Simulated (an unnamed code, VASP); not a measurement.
# One calculation of Ge, two programs

INCAR

```
SYSTEM = Ge
PREC = Accurate
ENCUT = 520
EDIFF = 1E-7
ISMEAR = 0
SIGMA = 0.15
LREAL = .FALSE.
LASPH = .TRUE.
NELM = 80
ALGO = Normal
ISIF = 2
LWAVE = .FALSE.
LCHARG = .FALSE.
GGA = PS
NBANDS = 13
```

The input KPOINTS:

```
regular mesh
0
G
  24 24 22
  0 0 0
```

POSCAR

```
Ge
1.0
    1.3826056148     -2.6517750566      0.0000000000
    1.3826056148      2.6517750566      0.0000000000
    0.0000000000      0.0000000000      2.6427277819
Ge
1
Direct
    0.5000000000      0.5000000000      0.0000000000
```

Input for the unnamed code:

```yaml
crystal:
  lattice:
    - [1.3826056148, -2.6517750566, 0.0]
    - [1.3826056148, 2.6517750566, 0.0]
    - [0.0, 0.0, 2.6427277819]
  atoms:
    - { symbol: Ge, position: [0.5, 0.5, 0.0] }
basis:
  ecutwfc: 420
kpoints:
  mp_grid: { grid: [24, 24, 22] }
hamiltonian:
  xc: pbesol
scf:
  occupations: { method: gaussian, width: 0.15 }
output:
  forces: true
  stress: true
  eigenvalues: true
```

Change from the starting cell: strain +0.0525 x Voigt [0, 1, 0, 0, 0, 0], atoms carried along.

Alike in both runs: task single point; functional PBEsol; k mesh 24 × 24 × 22; occupations gaussian, width 0.15 eV; no spin polarisation.

|  | VASP | unnamed code |
| --- | --- | --- |
| version | VASP 6.6.1 | unnamed code |
| potentials or method | VASP PAW PBE potentials, release 64 (Ge_d) | scalar-relativistic, plane waves, PAW |
| plane-wave cutoff (eV) | 520 | 420 |
| valence electrons in the cell | 14 | 14 |

The unnamed code gave:

| Quantity | Value |
| --- | --- |
| gap on the k mesh at the Fermi level (eV) | none |
| pressure (GPa) | -3.1 |
| traceless stress, the component that is largest in VASP (GPa) | -2.73 |

What did VASP give for the same quantities?

gap on the k mesh at the Fermi level (eV): none; pressure (GPa): -3.3; traceless stress, the component that is largest in VASP (GPa): -2.70.

VASP's potentials were made for PBE, not for PBEsol. A gap of «none» marks a metal or a gap that the smearing closes. With one functional, cell and mesh, what is left measures potentials, basis and numerics.

Run times:

- unnamed code: 18 s of wall time on 1 thread of an Arm Neoverse V2, started by `dft run input.yaml --threads 1 --pin off --max-ram 2560MiB --backend cpu --events-out ev --progress --plain --runs-dir out`.

Each run was timed once on a shared host, so it is rough. A run may also have computed things that aren't shown. The unnamed code was a development build. These times show the scale of the cost.
